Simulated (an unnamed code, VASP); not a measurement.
**Two plane-wave programs on Al3Ni2**

```
CELL_PARAMETERS angstrom
-1.99873 3.46190 0.00000
-0.00001 -0.00001 4.87610
5.99131 3.45908 -0.00002
ATOMIC_POSITIONS crystal
Al 0.00000 0.00000 0.00000
Al 0.50000 0.00000 0.50000
Al 0.50000 0.64778 0.16679
Al 0.00000 0.64778 0.66679
Al 0.00000 0.35222 0.33321
Al 0.50000 0.35222 0.83321
Ni 0.50000 0.14567 0.16666
Ni 0.00000 0.14567 0.66666
Ni 0.00000 0.85433 0.33334
Ni 0.50000 0.85433 0.83334
```

Alike in both runs: functional PBEsol; k mesh 10 × 6 × 6; occupations gaussian, width 0.1 eV; no spin polarisation.

The unnamed code relaxed the structure, and its values are those at the end. VASP's run is a single point on that final structure, the one shown.

|  | VASP | unnamed code |
| --- | --- | --- |
| version | VASP 6.6.1 | unnamed code |
| potentials or method | VASP PAW PBE potentials, release 64 (Al, Ni), cutoff 520 eV | scalar-relativistic, plane waves, PAW |
| valence electrons in the cell | 58 | 90 |

|  | VASP | unnamed code | unnamed code less VASP |
| --- | --- | --- | --- |
| gap on the k mesh at the Fermi level (eV) | none | none | - |
| pressure (GPa) | 0.0 | 0.0 | -0.01 |
| rms of the force components (eV/Å) | 0.005 | 0.001 | -0.0046 |

VASP's potentials were made for PBE, not for PBEsol. A gap of «none» marks a metal or a gap that the smearing closes. VASP's potentials hold 58 valence electrons a cell and the unnamed code's 90, so a difference there can come from the potentials and not from the codes.

How long it took:

- unnamed code: 105 s of wall time on 2 threads of an Arm Neoverse V2, started by `dft run input.yaml --threads 2 --pin off --max-ram 5120MiB --backend cpu --events-out ev --progress --plain --runs-dir out`.

Each time is that of a single run on a host shared with other jobs, which can slow it. The unnamed code's time covers its whole relaxation, of 4 steps. The unnamed code was a development build.
